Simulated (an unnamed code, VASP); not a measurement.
# One calculation of Mg2Ti2O3, two programs

INCAR

```
  PREC = Accurate
  ENCUT = 600
  EDIFF = 1E-6
  ISMEAR = 0
  SIGMA = 0.2
  LREAL = False
  LASPH = True
  NELM = 150
  ALGO = Fast
  ISIF = 3
  LWAVE = False
  LCHARG = False
  ISPIN = 2
  MAGMOM = 0 0 1 1 0 0 0
  LORBIT = 11
  LMAXMIX = 4
  GGA = PE
  IBRION = 2
  NSW = 36
  EDIFFG = -0.08
```

The input KPOINTS:

```
regular mesh
0
Gamma
  6 6 2
```

POSCAR

```
Mg2Ti2O3
1.0
    3.0500000000      0.0000000000      0.0000000000
   -1.5250000000      2.6413774800      0.0000000000
    0.0000000000      0.0000000000     10.6000000000
Mg Ti O
2 2 3
Direct
    0.3333333300      0.6666666700      0.1220000000
    0.6666666700      0.3333333300      0.8780000000
    0.6666666700      0.3333333300      0.3650000000
    0.3333333300      0.6666666700      0.6350000000
    0.0000000000      0.0000000000      0.2450000000
    0.0000000000      0.0000000000      0.7550000000
    0.0000000000      0.0000000000      0.0000000000
```

Input for the unnamed code:

```yaml
crystal:
  lattice:
    - [3.05, 0.0, 0.0]
    - [-1.525, 2.64137748, 0.0]
    - [0.0, 0.0, 10.6]
  atoms:
    - { symbol: Mg, position: [0.33333333, 0.66666667, 0.122] }
    - { symbol: Mg, position: [0.66666667, 0.33333333, 0.878] }
    - { symbol: Ti, position: [0.66666667, 0.33333333, 0.365], spin: 1.0 }
    - { symbol: Ti, position: [0.33333333, 0.66666667, 0.635], spin: 1.0 }
    - { symbol: O, position: [0.0, 0.0, 0.245] }
    - { symbol: O, position: [0.0, 0.0, 0.755] }
    - { symbol: O, position: [0.0, 0.0, 0.0] }
basis:
  ecutwfc: 420
kpoints:
  mp_grid: { grid: [6, 6, 2] }
hamiltonian:
  xc: pbe
scf:
  occupations: { method: gaussian, width: 0.2 }
  lower_state_search: "off"
output:
  forces: true
  stress: true
  eigenvalues: true
  populations: true
magnetization:
  spin_polarized: true
relax:
  adjacent_minimum: "off"
  f_tol: 0.08
  max_steps: 16
  cell: { stress_tol: 0.8 }
```

Alike in both runs: task relaxation of cell and atoms; functional PBE; k mesh 6 × 6 × 2; occupations gaussian, width 0.2 eV; collinear spin.

```csv
,VASP,unnamed code
version,VASP 6.6.1,unnamed code
potentials or method,"VASP PAW PBE potentials, release 64 (Mg, Ti_sv, O)","scalar-relativistic, plane waves, PAW"
plane-wave cutoff (eV),600,420
valence electrons in the cell,46,62
```

|  | VASP | unnamed code | unnamed code less VASP |
| --- | --- | --- | --- |
| gap on the k mesh at the Fermi level, each at its own relaxed structure (eV) | none | none | - |
| net moment per atom (μB) | 0.00 | 0.00 | 0.000 |
| relaxed volume (Å³/atom) | 10.92 | 10.96 | +0.035 |
| relaxed length of the cell vector where the two differ most in proportion (Å) | 10.155 | 10.173 | +0.0179 |

A gap of «none» marks a metal or a gap that the smearing closes. VASP's potentials hold 46 valence electrons a cell and the unnamed code's 62, so a difference there can come from the potentials and not from the codes. The unnamed code's warnings: seeded moment not kept.

The k mesh is coarse, so the values compare programs but aren't converged.

How long it took:

- unnamed code: 21 s of wall time on 1 thread of an Intel Xeon 6975P-C (Granite Rapids), started by `dft run input.yaml --threads 1 --pin off --max-ram 2560MiB --backend cpu --events-out ev --progress --plain --runs-dir out`.

Each run was timed once on a host shared with other jobs, which can slow it. The unnamed code's time covers its whole relaxation, of 5 steps. The unnamed code was a development build.
